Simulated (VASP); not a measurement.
As2PtSe2 (an interface model), 5 atoms in the cell. The cell holds layers of an interface, 5 atoms: a = 3.622 Å, b = 3.622 Å, c = 22.220 Å, α = 90.00°, β = 90.00°, γ = 120.00°. 

```yaml
Program: VASP 6.6.1
Task: single point
Functional: r2SCAN
Dispersion: rVV10
Potentials_or_basis: VASP PAW PBE potentials, release 64 (Se, Pt, As)
Cutoff: 440 eV
k_mesh: 12 × 12 × 1
Occupations: gaussian, width 0.04 eV
Spin: no spin polarisation
Dipole_correction: yes
Further_INCAR_settings: ALGO = Normal; EDIFF = 1e-06; NBANDS = 24
```

Potentials or basis: VASP PAW PBE potentials, release 64 (Se, Pt, As).

Command:

```sh
$ cat potpaw_PBE.64/Se/POTCAR potpaw_PBE.64/Pt/POTCAR potpaw_PBE.64/As/POTCAR > POTCAR
$ cp INCAR.step1 INCAR
$ mpirun -np 1 vasp_std > vasp.out
$ cp INCAR.step2 INCAR
$ mpirun -np 1 vasp_std > vasp.out
```

Hardware: 1 thread of Intel(R) Xeon(R) Platinum 8375C CPU @ 2.90GHz (Ice Lake), with other jobs on the host.

Problem. How long does it take, and how much memory?

Solution. Run time: 12 min on 1 thread of Intel(R) Xeon(R) Platinum 8375C CPU @ 2.90GHz (Ice Lake), on a shared host, peak memory 0.87 GiB. Counts: k points 19.
